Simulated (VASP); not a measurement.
# NaH21O11 in VASP: single point with r2SCAN+D3(BJ)

Aim: the single point of NaH21O11 with r2SCAN+D3(BJ).

Program: VASP 6.6.1. These are calculated values, not measurements. Logs are shortened: lines on timing, memory, paths and dates and some standing lists are left out, and cuts for length are marked.

## 1. The cell of the first run

The cell holds a disordered packing, 33 atoms: a = 7.007 Å, b = 7.007 Å, c = 7.007 Å, α = 90.00°, β = 90.00°, γ = 90.00°.

## 2. Single point, r2SCAN+D3(BJ)

File POSCAR:

```
NaH21O11
1.0
    7.0067960000      0.0000000000      0.0000000000
    0.0000000000      7.0067960000      0.0000000000
    0.0000000000      0.0000000000      7.0067960000
O H Na
11 21 1
Direct
    0.8173635996      0.3775334689      0.4874125064
    0.5883716323      0.1270195393      0.6791549233
    0.3336760482      0.6066538829      0.4654195727
    0.6365248824      0.6449167351      0.2060856346
    0.1745876432      0.1373238210      0.2569362659
    0.1694640460      0.5351946881      0.0403893591
    0.8102276704      0.3441373204      0.9883404626
    0.9201495234      0.8164502006      0.8286383677
    0.2374979948      0.3175916639      0.7299770109
    0.2934864951      0.9031374683      0.9209059319
    0.5623540346      0.7328456544      0.7188306895
    0.7737345286      0.4938919301      0.4135413676
    0.9118718456      0.3158790409      0.4080752458
    0.6503971287      0.2228265244      0.5910119261
    0.5881718263      0.0129303037      0.6095367983
    0.4332365321      0.6751302593      0.5498661585
    0.2345151764      0.6971089211      0.4348635239
    0.6560630565      0.5494380028      0.1134470020
    0.5077070889      0.6192987494      0.2678685094
    0.2006337847      0.2727209412      0.2274934221
    0.2161901103      0.0776817250      0.1335417786
    0.2378119757      0.6562771344      0.0400468345
    0.2223555531      0.4575985943     -0.0761260924
    0.8295517666      0.3112121432      0.8601363590
    0.9310246795      0.4006538795      1.0304139010
    0.9606387855      0.7111667016      0.8935753232
    0.8045331989      0.7730494794      0.7588775240
    0.2530400485      0.4171093321      0.6350548810
    0.3522722797      0.2474169364      0.7089260198
    0.1705772510      0.9279562299      0.8583095612
    0.3893362958      0.8567539286      0.8235861298
    0.5820634710      0.6062685427      0.7696099615
    0.6529232477      0.9419283792      0.0028258280
```

File INCAR.step1:

```
SYSTEM = NaH21O11
  PREC = Accurate
  ENCUT = 580
  ISMEAR = -1
  SIGMA = 0.05
  LREAL = Auto
  LASPH = .TRUE.
  NELM = 120
  NBANDS = 69
  GGA = PE
  ALGO = Normal
  EDIFF = 1E-5
  LWAVE = .TRUE.
  LCHARG = .FALSE.
  GGA_COMPAT = .FALSE.
```

File INCAR.step2:

```
SYSTEM = NaH21O11
  PREC = Accurate
  ENCUT = 580
  EDIFF = 1E-6
  ISMEAR = -1
  SIGMA = 0.05
  LREAL = Auto
  LASPH = .TRUE.
  NELM = 120
  ALGO = Normal
  ISIF = 2
  LWAVE = .FALSE.
  LCHARG = .FALSE.
  METAGGA = R2SCAN
  LMIXTAU = .TRUE.
  IVDW = 12
  VDW_S6 = 1.0
  VDW_S8 = 0.78981345
  VDW_A1 = 0.49484001
  VDW_A2 = 5.73083694
  NBANDS = 69
  ISTART = 1
  GGA_COMPAT = .FALSE.
```

File KPOINTS:

```
regular mesh
0
G
  1 1 1
  0 0 0
```

Potentials or basis: VASP PAW PBE potentials, release 64 (O, H, Na_pv).

Started as:

```bash
$ cat potpaw_PBE.64/O/POTCAR potpaw_PBE.64/H/POTCAR potpaw_PBE.64/Na_pv/POTCAR > POTCAR
$ cp INCAR.step1 INCAR
$ mpirun -np 1 vasp_gam > vasp.out
$ cp INCAR.step2 INCAR
$ mpirun -np 1 vasp_gam > vasp.out
```

OUTCAR:

```text
SYSTEM = NaH21O11
   PREC = Accurate
   ENCUT = 580
   EDIFF = 1E-6
   ISMEAR = -1
   LREAL = Auto
   LASPH = .TRUE.
   NELM = 120
   ISIF = 2
   METAGGA = R2SCAN
   IVDW = 12
   ISTART = 1
 IVDW          = 12

 ion  position               nearest neighbor table
   1  0.817  0.378  0.487-  13 0.97  12 1.01
   2  0.588  0.127  0.679-  15 0.94  14 1.01
   3  0.334  0.607  0.465-  17 0.96  16 1.03
   4  0.637  0.645  0.206-  18 0.94  19 1.02
   5  0.175  0.137  0.257-  20 0.99  21 1.00
   6  0.169  0.535  0.040-  22 0.97  23 1.05
   7  0.810  0.344  0.988-  24 0.94  25 0.98
   8  0.920  0.816  0.829-  26 0.91  27 0.99
   9  0.237  0.318  0.730-  29 0.95  28 0.97
  10  0.293  0.903  0.921-  30 0.98  31 1.01
  11  0.562  0.733  0.719-  32 0.97
  12  0.774  0.494  0.414-   1 1.01
  13  0.912  0.316  0.408-   1 0.97
  14  0.650  0.223  0.591-   2 1.01
  15  0.588  0.013  0.610-   2 0.94
  16  0.433  0.675  0.550-   3 1.03
[... 14 lines left out ...]
  31  0.389  0.857  0.824-  10 1.01
  32  0.582  0.606  0.770-  11 0.97
  33  0.653  0.942  0.003-

  LATTYP: Found a simple cubic cell.
 ALAT       =     7.0067960000

  Lattice vectors:

 A1 = (   7.0067960000,   0.0000000000,   0.0000000000)
 A2 = (   0.0000000000,   7.0067960000,   0.0000000000)
 A3 = (   0.0000000000,   0.0000000000,   7.0067960000)

Analysis of symmetry for initial positions (statically):
=====================================================================
 Subroutine PRICEL returns:
 Original cell was already a primitive cell.

 Routine SETGRP: Setting up the symmetry group for a
 simple cubic supercell.

 Subroutine GETGRP returns: Found  1 space group operations
 (whereof  1 operations were pure point group operations)
 out of a pool of 48 trial point group operations.

The static configuration has the point symmetry C_1 .

Analysis of symmetry for dynamics (positions and initial velocities):
=====================================================================
 Subroutine PRICEL returns:
 Original cell was already a primitive cell.

 Routine SETGRP: Setting up the symmetry group for a
 simple cubic supercell.

 Subroutine GETGRP returns: Found  1 space group operations
 (whereof  1 operations were pure point group operations)
 out of a pool of 48 trial point group operations.

The dynamic configuration has the point symmetry C_1 .

 Subroutine INISYM returns: Found  1 space group operations
 (whereof  1 operations are pure point group operations),
 and found     1 'primitive' translations

----------------------------------------------------------------------------------------

                                     Primitive cell

  volume of cell :     344.0000

  direct lattice vectors                    reciprocal lattice vectors
     7.006796000  0.000000000  0.000000000     0.142718584  0.000000000  0.000000000
     0.000000000  7.006796000  0.000000000     0.000000000  0.142718584  0.000000000
     0.000000000  0.000000000  7.006796000     0.000000000  0.000000000  0.142718584

  length of vectors
     7.006796000  7.006796000  7.006796000     0.142718584  0.142718584  0.142718584

  position of ions in fractional coordinates (direct lattice)
     0.817363600  0.377533469  0.487412506
     0.588371632  0.127019539  0.679154923
     0.333676048  0.606653883  0.465419573
     0.636524882  0.644916735  0.206085635
     0.174587643  0.137323821  0.256936266
     0.169464046  0.535194688  0.040389359
[... 25 lines left out ...]
     0.582063471  0.606268543  0.769609962
     0.652923248  0.941928379  0.002825828

  ion indices of the primitive-cell ions
   primitive index   ion index
                 1           1
                 2           2
                 3           3
                 4           4
                 5           5
                 6           6
[... 25 lines left out ...]
                32          32
                33          33

----------------------------------------------------------------------------------------

 KPOINTS: regular mesh

Automatic generation of k-mesh.
 Grid dimensions read from file:
 generate k-points for:    1    1    1

 Generating k-lattice:

  Cartesian coordinates                     Fractional coordinates (reciprocal lattice)
     0.142718584  0.000000000  0.000000000     1.000000000  0.000000000  0.000000000
     0.000000000  0.142718584  0.000000000     0.000000000  1.000000000  0.000000000
     0.000000000  0.000000000  0.142718584     0.000000000  0.000000000  1.000000000

  Length of vectors
     0.142718584  0.142718584  0.142718584

  Shift w.r.t. Gamma in fractional coordinates (k-lattice)
     0.000000000  0.000000000  0.000000000

 Subroutine IBZKPT returns following result:
 ===========================================

 Found      1 irreducible k-points:

 Following reciprocal coordinates:
            Coordinates               Weight
  0.000000  0.000000  0.000000      1.000000
   k-points           NKPTS =      1   k-points in BZ     NKDIM =      1   number of bands    NBANDS=     69
   number of dos      NEDOS =    301   number of ions     NIONS =     33
   total plane-waves  NPLWV = 175616
   dimension x,y,z NGX =    56 NGY =   56 NGZ =   56
   dimension x,y,z NGXF=   112 NGYF=  112 NGZF=  112
   ions per type =              11  21   1
   NGX,Y,Z   is equivalent  to a cutoff of  13.29, 13.29, 13.29 a.u.
   NGXF,Y,Z  is equivalent  to a cutoff of  26.57, 26.57, 26.57 a.u.
 SYSTEM =  NaH21O11
   PREC   = accura    normal or accurate (medium, high low for compatibility)
   ISTART =      1    job   : 0-new  1-cont  2-samecut
   ICHARG =      0    charge: 1-file 2-atom 10-const
   ISPIN  =      1    spin polarized calculation?
   LNONCOLLINEAR =      F non collinear calculations
   LSORBIT =      F    spin-orbit coupling
   LASPH  =      T    aspherical Exc in radial PAW
   ENCUT  =  580.0 eV  42.63 Ry    6.53 a.u.  13.76 13.76 13.76*2*pi/ulx,y,z
   NELM   =    120;   NELMIN=  2; NELMDL=  0     # of ELM steps
   EDIFF  = 0.1E-05   stopping-criterion for ELM
   LREAL  =      T    real-space projection
   EDIFFG = 0.1E-04   stopping-criterion for IOM
   NSW    =      0    number of steps for IOM
   IBRION =     -1    ionic relax: 0-MD 1-quasi-New 2-CG
   NFREE  =      0    steps in history (QN), initial steepest desc. (CG)
   ISIF   =      2    stress and relaxation
   ISYM   =      2    0-nonsym 1-usesym 2-fastsym
   POTIM  = 0.5000    time-step for ionic-motion
   TEBEG  =    0.0;   TEEND  =   0.0 temperature during run
   PSTRESS=    0.0 pullay stress
   NELECT =      94.0000    total number of electrons
   NUPDOWN=      -1.0000    fix difference up-down
   EMIN   =  10.00;   EMAX   =-10.00  energy-range for DOS
   EFERMI =   0.00;   METHOD = LEGACY
   ISMEAR =    -1;   SIGMA  =   0.05  broadening in eV -4-tet -1-fermi 0-gaus
   EFERMI_NEDOS =   21; number of points for ismear=-14 and -15
   IALGO  =     38    algorithm
   IMIX   =      4    mixing-type and parameters
     AMIX     =   0.40;   BMIX     =  1.00
     AMIX_MAG =   1.60;   BMIX_MAG =  1.00
  volume/ion in A,a.u.               =      10.42        70.35
  Fermi-wavevector in a.u.,A,eV,Ry     =   1.062343  2.007537 15.355155  1.128572
  Thomas-Fermi vector in A             =   2.197790
   LORBIT       =      0    0 simple, 1 ext, 2 COOP (PROOUT), +10 PAW based schemes
   METAGGA = R2SCAN    functional components
   LHFCALC =     F    Hartree Fock is set to
   AEXX    =    0.0000 exact exchange contribution
   IVDW    =    12    specifies the selected vdW correction
   LEPSILON=     F    determine dielectric tensor
   LRPA    =     F    only Hartree local field effects (RPA)
 non-spin polarized calculation
  energy-cutoff  :      580.00
  volume of cell :      344.00
 maximum number of plane-waves:      5510
 NGX is ok and might be reduce to    54

 number of electron      94.0000001 magnetization

 Free energy of the ion-electron system (eV)
  ---------------------------------------------------
  ext. energy  EPLUGINS =         0.00000000
  ---------------------------------------------------
  free energy    TOTEN  =      -174.79988581 eV

  energy without entropy =     -174.79988581  energy(sigma->0) =     -174.79988581

 E-fermi :  -2.1960     XC(G=0):  -7.1148

 val. band max:       -3.4300241661   @ k =   0.0000   0.0000   0.0000
 cond. band min:       1.1988859815   @ k =   0.0000   0.0000   0.0000
 fundamental gap:      4.6289101475
 Fermi energy:        -2.1959991217

 k-point     1 :       0.0000    0.0000    0.0000
  band No.  band energies     occupation
      1     -25.8065      2.00000
      2     -25.7883      2.00000
      3     -25.7538      2.00000
      4     -23.9682      2.00000
      5     -23.7451      2.00000
      6     -23.6996      2.00000
[... 51 lines left out ...]
     58       6.5341      0.00000
     59       6.7375      0.00000
 [bands above 59 left out]

------------------------ aborting loop because EDIFF is reached ----------------------------------------

 Edisp (eV)   -0.61840

 E8    (eV) :    -0.1034

  FORCE on cell =-STRESS in cart. coord.  units (eV):
  Direction    XX          YY          ZZ          XY          YZ          ZX
  --------------------------------------------------------------------------------------
  -------------------------------------------------------------------------------------
  Total      -4.49466    -1.80487    -2.59963    -1.01683     1.17503     2.09077
  in kB     -20.93386    -8.40616   -12.10776    -4.73589     5.47267     9.73774
  external pressure =      -13.82 kB  Pullay stress =        0.00 kB

 VOLUME and BASIS-vectors are now :
 -----------------------------------------------------------------------------
  energy-cutoff  :      580.00
  volume of cell :      344.00
      direct lattice vectors                 reciprocal lattice vectors
     7.006796000  0.000000000  0.000000000     0.142718584  0.000000000  0.000000000
     0.000000000  7.006796000  0.000000000     0.000000000  0.142718584  0.000000000
     0.000000000  0.000000000  7.006796000     0.000000000  0.000000000  0.142718584

 POSITION                                       TOTAL-FORCE (eV/Angst)
 -----------------------------------------------------------------------------------
      5.72710      2.64530      3.41520        -0.635463      1.411339     -0.692490
      4.12260      0.89000      4.75870         0.455308      2.325232      0.050300
      2.33800      4.25070      3.26110         0.395137      0.106274     -0.378325
      4.46000      4.51880      1.44400        -1.391752      1.142516      1.565434
      1.22330      0.96220      1.80030         0.630903      0.470446     -1.593935
      1.18740      3.75000      0.28300         0.528944     -1.252937     -1.213851
[... 25 lines left out ...]
      4.07840      4.24800      5.39250        -0.223169     -0.044237      0.002356
      4.57490      6.59990      0.01980        -0.011727      0.132891     -0.142893
 -----------------------------------------------------------------------------------
    total drift:                                0.001795      0.003167     -0.013828

  FREE ENERGIE OF THE ION-ELECTRON SYSTEM (eV)
  ---------------------------------------------------
  free  energy   TOTEN  =      -175.4182808760 eV

  energy  without entropy=     -175.4182808759  energy(sigma->0) =     -175.41828088
```

Wall time 6.8 min (1 thread of Intel Xeon 8481C, shared host); peak memory 0.47 GiB.

Results:

| Quantity | Value |
| --- | --- |
| Free energy | -175.4183 eV |
| Pressure | -1.4 GPa |
| Largest force | 3.682 eV/Å |
| Band gap on the k mesh | 4.63 eV |
| Dispersion energy per atom | -0.019 eV |

Forces on the atoms (eV/Å):
```
O   -0.635  1.411 -0.692
O    0.455  2.325  0.050
O    0.395  0.106 -0.378
O   -1.392  1.143  1.565
O    0.631  0.470 -1.594
O    0.529 -1.253 -1.214
O   -0.209  0.518  1.718
O   -1.347  2.643 -1.560
O   -0.612  0.726  0.396
O    0.135  0.294  0.077
O    0.283  0.261 -0.063
H    0.383 -1.301  0.658
H    0.105 -0.135  0.015
H   -0.143 -0.621  0.715
H   -0.051 -1.658 -0.697
H   -0.362 -0.182  0.377
H   -0.032  0.058  0.064
H    0.265 -1.344 -1.086
H    1.129  0.159 -0.360
H   -0.130 -0.538  0.358
H   -0.434  0.206  1.154
H   -0.109  0.104 -0.230
H   -0.723  0.803  1.228
H    0.265 -0.410 -1.648
H   -0.099 -0.092 -0.161
H    1.439 -2.892  1.768
H   -0.122  0.274 -0.187
H   -0.316  0.522 -0.460
H    0.960 -1.084  0.176
H    0.484 -0.227 -0.026
H   -0.508 -0.376  0.179
H   -0.223 -0.044  0.002
Na  -0.012  0.133 -0.143
```

Caveat: the k points lie up to 0.90 Å⁻¹ apart; the PAW data sets were made with another functional, which shifts forces and pressure a little.
